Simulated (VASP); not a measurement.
Here is a VASP 6.6.1 calculation.

File INCAR:

```
SYSTEM = BiMo3
ALGO     = Normal         ! electronic algorithm
EDIFF    = 1E-6           ! SCF threshold, eV
ENCUT    = 500            ! plane-wave cutoff, eV
GGA      = PE             ! functional
GGA_COMPAT= .False.      
ISIF     = 2              ! what is computed and relaxed
ISMEAR   = 0              ! smearing method
LASPH    = .True.         ! aspherical terms in the spheres
LCHARG   = .False.        ! write CHGCAR
LREAL    = .False.        ! projectors in reciprocal space
LWAVE    = .False.        ! write WAVECAR
NBANDS   = 36             ! bands
NELM     = 120            ! most SCF steps
PREC     = Accurate       ! precision mode
SIGMA    = 0.2            ! smearing width, eV
```

File KPOINTS:

```
k-points
0
Gamma
  5 5 3
  0 0 0
```

Contents of POSCAR:

```
BiMo3
1.0
    3.1807126281      0.0000000000      0.0000000000
    0.0000000000      3.1807126281      0.0000000000
    0.0000000000      0.0000000000      7.3319411669
Bi Mo
1 3
Direct
    0.0000000000      0.0000000000      0.9066889311
    0.5000000000      0.5000000000      0.2003003209
    0.5000000000      0.5000000000      0.6131928392
    0.0000000000      0.0000000000      0.4066846187
```

Potentials or basis: VASP PAW PBE potentials, release 64 (Bi_d, Mo_sv).

Launch:

```sh
$ cat potpaw_PBE.64/Bi_d/POTCAR potpaw_PBE.64/Mo_sv/POTCAR > POTCAR
$ mpirun -np 1 vasp_std > vasp.out
```

(1) Predict the largest force.

(2) Estimate the band gap on the k mesh.

Results:

(1) 0.011 eV/Å.

(2) zero (an odd number of electrons rules out a gap without spin polarisation).

Caveat: the k points lie up to 0.40 Å⁻¹ apart, too coarse for converged energies and pressures of a metal; spin-orbit coupling is left out, which moves the levels of the heavy elements.

The PBE single point behind this (4 atoms in its input) needed 55 s (wall time) on one MPI rank of Intel Xeon 8481C. The host was shared with other jobs.
